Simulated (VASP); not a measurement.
# Be3P3Pd (Pm-3m) in VASP: relaxation of cell and atoms with PBE

Aim: the relaxation of cell and atoms of Be3P3Pd with PBE.

All numbers are computed with VASP 6.6.1; they aren't measurements. Logs are shortened: lines on timing, memory, paths and dates and some standing lists are left out, and cuts for length are marked.

### Step 1. The cell of the first run

It takes space group Pm-3m (No. 221, cubic). The conventional cell has a = 4.556 Å, b = 4.556 Å, c = 4.556 Å, α = 90.00°, β = 90.00°, γ = 90.00°. Be (site symmetry 4/mmm) has 4 P at 2.28 Å within 3.0 Å. P (site symmetry 4/mmm) has 4 Be at 2.28 Å and 2 Pd at 2.28 Å within 3.0 Å. Within 3.0 Å of Pd (site symmetry m-3m) lie 6 P at 2.28 Å.

The cell was generated, and may not be a known phase.

### Step 2. Relaxation of cell and atoms, PBE

Contents of INCAR:

```
SYSTEM = Be3P3Pd
PREC = Accurate
ENCUT = 600
EDIFF = 1E-7
ISMEAR = 0
SIGMA = 0.1
LREAL = .FALSE.
LASPH = .TRUE.
NELM = 120
ALGO = Normal
ISIF = 3
LWAVE = .FALSE.
LCHARG = .FALSE.
GGA = PE
IBRION = 2
NSW = 90
EDIFFG = -0.04
GGA_COMPAT = .FALSE.
NELMIN = 4
```

Contents of KPOINTS:

```
regular mesh
0
G
  4 4 4
  0 0 0
```

Contents of POSCAR:

```
Be3P3Pd
1.0
    4.5561403400      0.0000000000      0.0000000000
    0.0000000000      4.5561403400      0.0000000000
    0.0000000000      0.0000000000      4.5561403400
Be P Pd
3 3 1
Direct
    0.0000000000      0.5000000000      0.5000000000
    0.5000000000      0.0000000000      0.5000000000
    0.5000000000      0.5000000000      0.0000000000
    0.5000000000      0.0000000000      0.0000000000
    0.0000000000      0.5000000000      0.0000000000
    0.0000000000      0.0000000000      0.5000000000
    0.0000000000      0.0000000000      0.0000000000
```

Potentials or basis: VASP PAW PBE potentials, release 64 (Be, P, Pd).

Started as:

```
> cat potpaw_PBE.64/Be/POTCAR potpaw_PBE.64/P/POTCAR potpaw_PBE.64/Pd/POTCAR > POTCAR
> mpirun -np 1 vasp_std > vasp.out
```

OUTCAR:

```text
SYSTEM = Be3P3Pd
   PREC = Accurate
   ENCUT = 600
   EDIFF = 1E-7
   ISMEAR = 0
   LREAL = .FALSE.
   LASPH = .TRUE.
   NELM = 120
   ISIF = 3
   GGA = PE
   IBRION = 2
   NSW = 90
   EDIFFG = -0.04
   NELMIN = 4

 ion  position               nearest neighbor table
   1  0.000  0.500  0.500-   5 2.28   6 2.28   5 2.28   6 2.28
   2  0.500  0.000  0.500-   4 2.28   6 2.28   4 2.28   6 2.28
   3  0.500  0.500  0.000-   4 2.28   5 2.28   4 2.28   5 2.28
   4  0.500  0.000  0.000-   2 2.28   3 2.28   7 2.28   2 2.28   3 2.28   7 2.28
   5  0.000  0.500  0.000-   1 2.28   3 2.28   7 2.28   1 2.28   7 2.28   3 2.28
   6  0.000  0.000  0.500-   1 2.28   2 2.28   7 2.28   7 2.28   1 2.28   2 2.28
   7  0.000  0.000  0.000-   4 2.28   5 2.28   6 2.28   6 2.28   5 2.28   4 2.28

  LATTYP: Found a simple cubic cell.
 ALAT       =     4.5561403400

  Lattice vectors:

 A1 = (   4.5561403400,   0.0000000000,   0.0000000000)
 A2 = (   0.0000000000,   4.5561403400,   0.0000000000)
 A3 = (   0.0000000000,   0.0000000000,   4.5561403400)

Analysis of symmetry for initial positions (statically):
=====================================================================
 Subroutine PRICEL returns:
 Original cell was already a primitive cell.

 Routine SETGRP: Setting up the symmetry group for a
 simple cubic supercell.

 Subroutine GETGRP returns: Found 48 space group operations
 (whereof 48 operations were pure point group operations)
 out of a pool of 48 trial point group operations.

The static configuration has the point symmetry O_h .

Analysis of symmetry for dynamics (positions and initial velocities):
=====================================================================
 Subroutine PRICEL returns:
 Original cell was already a primitive cell.

 Routine SETGRP: Setting up the symmetry group for a
 simple cubic supercell.

 Subroutine GETGRP returns: Found 48 space group operations
 (whereof 48 operations were pure point group operations)
 out of a pool of 48 trial point group operations.

The dynamic configuration has the point symmetry O_h .

 Subroutine INISYM returns: Found 48 space group operations
 (whereof 48 operations are pure point group operations),
 and found     1 'primitive' translations

----------------------------------------------------------------------------------------

                                     Primitive cell

  volume of cell :      94.5783

  direct lattice vectors                    reciprocal lattice vectors
     4.556140340  0.000000000  0.000000000     0.219484021  0.000000000  0.000000000
     0.000000000  4.556140340  0.000000000     0.000000000  0.219484021  0.000000000
     0.000000000  0.000000000  4.556140340     0.000000000  0.000000000  0.219484021

  length of vectors
     4.556140340  4.556140340  4.556140340     0.219484021  0.219484021  0.219484021

  position of ions in fractional coordinates (direct lattice)
     0.000000000  0.500000000  0.500000000
     0.500000000  0.000000000  0.500000000
     0.500000000  0.500000000  0.000000000
     0.500000000  0.000000000  0.000000000
     0.000000000  0.500000000  0.000000000
     0.000000000  0.000000000  0.500000000
     0.000000000  0.000000000  0.000000000

  ion indices of the primitive-cell ions
   primitive index   ion index
                 1           1
                 2           2
                 3           3
                 4           4
                 5           5
                 6           6
                 7           7

----------------------------------------------------------------------------------------

 KPOINTS: regular mesh

Automatic generation of k-mesh.
 Grid dimensions read from file:
 generate k-points for:    4    4    4

 Generating k-lattice:

  Cartesian coordinates                     Fractional coordinates (reciprocal lattice)
     0.054871005  0.000000000  0.000000000     0.250000000  0.000000000  0.000000000
     0.000000000  0.054871005  0.000000000     0.000000000  0.250000000  0.000000000
     0.000000000  0.000000000  0.054871005     0.000000000  0.000000000  0.250000000

  Length of vectors
     0.054871005  0.054871005  0.054871005

  Shift w.r.t. Gamma in fractional coordinates (k-lattice)
     0.000000000  0.000000000  0.000000000

 Subroutine IBZKPT returns following result:
 ===========================================

 Found     10 irreducible k-points:

 Following reciprocal coordinates:
            Coordinates               Weight
  0.000000  0.000000  0.000000      1.000000
  0.250000  0.000000  0.000000      6.000000
  0.500000  0.000000  0.000000      3.000000
  0.250000  0.250000  0.000000     12.000000
  0.500000  0.250000  0.000000     12.000000
  0.500000  0.500000  0.000000      3.000000
  0.250000  0.250000  0.250000      8.000000
  0.500000  0.250000  0.250000     12.000000
  0.500000  0.500000  0.250000      6.000000
  0.500000  0.500000  0.500000      1.000000
   k-points           NKPTS =     10   k-points in BZ     NKDIM =     10   number of bands    NBANDS=     19
   number of dos      NEDOS =    301   number of ions     NIONS =      7
   total plane-waves  NPLWV =  46656
   dimension x,y,z NGX =    36 NGY =   36 NGZ =   36
   dimension x,y,z NGXF=    72 NGYF=   72 NGZF=   72
   ions per type =               3   3   1
   NGX,Y,Z   is equivalent  to a cutoff of  13.14, 13.14, 13.14 a.u.
   NGXF,Y,Z  is equivalent  to a cutoff of  26.27, 26.27, 26.27 a.u.
 SYSTEM =  Be3P3Pd
   PREC   = accura    normal or accurate (medium, high low for compatibility)
   ISTART =      0    job   : 0-new  1-cont  2-samecut
   ICHARG =      2    charge: 1-file 2-atom 10-const
   ISPIN  =      1    spin polarized calculation?
   LNONCOLLINEAR =      F non collinear calculations
   LSORBIT =      F    spin-orbit coupling
   LASPH  =      T    aspherical Exc in radial PAW
   ENCUT  =  600.0 eV  44.10 Ry    6.64 a.u.   9.10  9.10  9.10*2*pi/ulx,y,z
   NELM   =    120;   NELMIN=  4; NELMDL= -5     # of ELM steps
   EDIFF  = 0.1E-06   stopping-criterion for ELM
   LREAL  =      F    real-space projection
   EDIFFG = -.4E-01   stopping-criterion for IOM
   NSW    =     90    number of steps for IOM
   IBRION =      2    ionic relax: 0-MD 1-quasi-New 2-CG
   NFREE  =      1    steps in history (QN), initial steepest desc. (CG)
   ISIF   =      3    stress and relaxation
   ISYM   =      2    0-nonsym 1-usesym 2-fastsym
   POTIM  = 0.5000    time-step for ionic-motion
   TEBEG  =    0.0;   TEEND  =   0.0 temperature during run
   PSTRESS=    0.0 pullay stress
   NELECT =      31.0000    total number of electrons
   NUPDOWN=      -1.0000    fix difference up-down
   EMIN   =  10.00;   EMAX   =-10.00  energy-range for DOS
   EFERMI =   0.00;   METHOD = LEGACY
   ISMEAR =     0;   SIGMA  =   0.10  broadening in eV -4-tet -1-fermi 0-gaus
   EFERMI_NEDOS =   21; number of points for ismear=-14 and -15
   IALGO  =     38    algorithm
   IMIX   =      4    mixing-type and parameters
     AMIX     =   0.40;   BMIX     =  1.00
     AMIX_MAG =   1.60;   BMIX_MAG =  1.00
  volume/ion in A,a.u.               =      13.51        91.18
  Fermi-wavevector in a.u.,A,eV,Ry     =   1.128751  2.133031 17.334907  1.274080
  Thomas-Fermi vector in A             =   2.265443
   LORBIT       =      0    0 simple, 1 ext, 2 COOP (PROOUT), +10 PAW based schemes
   GGA     = PE    functional components
   LHFCALC =     F    Hartree Fock is set to
   AEXX    =    0.0000 exact exchange contribution
   IVDW    =     0    specifies the selected vdW correction
   LEPSILON=     F    determine dielectric tensor
   LRPA    =     F    only Hartree local field effects (RPA)
 conjugate gradient relaxation of ions
 non-spin polarized calculation
 Gauss-broadening in eV      SIGMA  =   0.10
  energy-cutoff  :      600.00
  volume of cell :       94.58
 maximum number of plane-waves:      3184
   NGX = 19   NGY = 19   NGZ = 19

--------------------------------------- Ionic step        1  -------------------------------------------

 number of electron      30.9999992 magnetization

 Free energy of the ion-electron system (eV)
  ---------------------------------------------------
  ext. energy  EPLUGINS =         0.00000000
  ---------------------------------------------------
  free energy    TOTEN  =       -29.95273013 eV

  energy without entropy =      -29.93590982  energy(sigma->0) =      -29.94431998

------------------------ aborting loop because EDIFF is reached ----------------------------------------

  FORCE on cell =-STRESS in cart. coord.  units (eV):
  Direction    XX          YY          ZZ          XY          YZ          ZX
  --------------------------------------------------------------------------------------
  -------------------------------------------------------------------------------------
  Total        9.6623308      9.6623308      9.6623308      0.0000000      0.0000000      0.0000000
  in kB      163.6821068    163.6821068    163.6821068      0.0000000      0.0000000      0.0000000
  external PRESSURE =     163.6821068 kB  Pullay stress =       0.0000000 kB
[... 26 lines left out ...]
  energy  without entropy=      -29.9359098171  energy(sigma->0) =      -29.94431998

--------------------------------------- Ionic step        2  -------------------------------------------

 number of electron      30.9999991 magnetization

 E-fermi :   5.1179     XC(G=0):  -9.8060

 val. band max:        4.9173013774   @ k =   0.5000   0.0000   0.0000
 cond. band min:       5.1511079446   @ k =   0.2500   0.0000   0.0000
 fundamental gap:      0.2338065672
 Fermi energy:         5.1179051764

 k-point     1 :       0.0000    0.0000    0.0000
  band No.  band energies     occupation
      1      -6.8671      2.00000
      2      -4.3815      2.00000
      3      -4.3815      2.00000
      4       0.4956      2.00000
      5       0.4956      2.00000
      6       0.4956      2.00000
[... 11 lines left out ...]
     18       5.3768      0.00025
     19       6.7344      0.00000
[... 234 lines left out ...]
  energy  without entropy=      -30.3576612280  energy(sigma->0) =      -30.36302705

--------------------------------------- Ionic step        3  -------------------------------------------

 number of electron      31.0000001 magnetization

 Free energy of the ion-electron system (eV)
  ---------------------------------------------------
  ext. energy  EPLUGINS =         0.00000000
  ---------------------------------------------------
  free energy    TOTEN  =       -30.52467444 eV

  energy without entropy =      -30.51108865  energy(sigma->0) =      -30.51788155

 E-fermi :   5.7622     XC(G=0): -10.0861

 val. band max:        5.5711049147   @ k =   0.5000   0.0000   0.0000
 cond. band min:       5.8231553233   @ k =   0.2500   0.0000   0.0000
 fundamental gap:      0.2520504086
 Fermi energy:         5.7621756566

 k-point     1 :       0.0000    0.0000    0.0000
  band No.  band energies     occupation
      1      -6.6492      2.00000
      2      -3.9574      2.00000
      3      -3.9574      2.00000
      4       0.8196      2.00000
      5       0.8196      2.00000
      6       0.8196      2.00000
[... 11 lines left out ...]
     18       6.0695      0.00001
     19       7.7124      0.00000
[... 230 lines left out ...]
  FREE ENERGIE OF THE ION-ELECTRON SYSTEM (eV)
  ---------------------------------------------------
  free  energy   TOTEN  =       -30.5246744444 eV

  energy  without entropy=      -30.5110886528  energy(sigma->0) =      -30.51788155

 reached required accuracy - stopping structural energy minimisation
```

It took 69 s on 1 thread of Intel Xeon 8481C, shared host; peak memory 0.22 GiB.

Results:

```yaml
Free_energy: -30.5247 eV
Relaxed_volume: 15.29 Å³/atom
Relaxed_cell: a = 4.748 Å, b = 4.748 Å, c = 4.748 Å, α = 90.00°, β = 90.00°, γ = 90.00°
Space_group_after_relaxing_to_0.1_Å: Pm-3m (No. 221)
Energy_gained_by_relaxing: 81.7 meV/atom
Ionic_steps: 3
Pressure_after_relaxing: 0.0 GPa
Band_gap_on_the_k_mesh: zero (an odd number of electrons rules out a gap without spin polarisation)
```

Step by step:
```
step  energy change (eV)  largest force (eV/Å)  pressure (GPa)  volume (Å³)
   1              0.0000                0.0000           16.37        94.58
   2             -0.4157                0.0000           -6.13       114.76
   3             -0.5719                0.0000            0.02       107.04
```

Final structure:
```cif
data_structure
_symmetry_space_group_name_H-M 'P 1'
_symmetry_Int_Tables_number 1
_cell_length_a 4.7480
_cell_length_b 4.7480
_cell_length_c 4.7480
_cell_angle_alpha 90.000
_cell_angle_beta 90.000
_cell_angle_gamma 90.000
_cell_volume 107.04
loop_
_atom_site_label
_atom_site_type_symbol
_atom_site_fract_x
_atom_site_fract_y
_atom_site_fract_z
_atom_site_occupancy
Be1 Be 0.00000 0.50000 0.50000 1
Be2 Be 0.50000 0.00000 0.50000 1
Be3 Be 0.50000 0.50000 0.00000 1
P1 P 0.50000 0.00000 0.00000 1
P2 P 0.00000 0.50000 0.00000 1
P3 P 0.00000 0.00000 0.50000 1
Pd1 Pd 0.00000 0.00000 0.00000 1
```

Caveat: an odd number of electrons without spin polarisation forces a metal; a magnetic or distorted state may lie lower.

The gap in the log of VASP goes by the Fermi energy; the results here count the filled bands.